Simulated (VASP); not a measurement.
A run of VASP 6.6.1 is set up as follows.

File INCAR:

```
PREC = Accurate ; ENCUT = 520
EDIFF = 1E-6 ; ISMEAR = 0
SIGMA = 0.15 ; LREAL = F
LASPH = T ; NELM = 60
ALGO = Normal ; ISIF = 2
LWAVE = F ; LCHARG = F
GGA = PE ; NBANDS = 16
```

Contents of KPOINTS:

```
regular mesh
0
Gamma
  12 12 12
```

POSCAR

```
CoSi2
1.0
    0.0000000000      2.6801763726      2.6801763726
    2.6801763726      0.0000000000      2.6801763726
    2.6801763726      2.6801763726      0.0000000000
Co Si
1 2
Direct
   -0.0208035254      0.0208035254     -0.0208035254
    0.2794756721      0.2205243279      0.2641781714
    0.7641781714      0.7358218286      0.7794756721
```

Potentials or basis: VASP PAW PBE potentials, release 64 (Co, Si).

Run with:

```console
$ cat potpaw_PBE.64/Co/POTCAR potpaw_PBE.64/Si/POTCAR > POTCAR
$ mpirun -np 1 vasp_std > vasp.out
```

Problem. Predict the largest force.

Solution. 2.699 eV/Å.

Problem. Estimate the band gap on the k mesh.

Solution. Zero (an odd number of electrons rules out a gap without spin polarisation).

Problem. Estimate the pressure.

Solution. 4.2 GPa.

Stress tensor (GPa, compression positive):
```
5.26 0.00 0.00
0.00 2.50 3.28
0.00 3.28 4.98
```

Caveat: the cell differs from its parent crystal (atoms displaced along a vibrational mode); the cell stands under pressure; the run has no spin polarisation; forces of over 1 eV/Å act on the atoms, so gaps and moduli don't describe the material at rest. Spin polarisation is off, so any magnetic state and its effect on volume and gap are missing.

The PBE single point behind this (3 atoms in its input) needed 3.8 min of wall time on one MPI rank of Intel Xeon Platinum 8259CL (Skylake/Cascade Lake). The host was shared, so the time is rough.
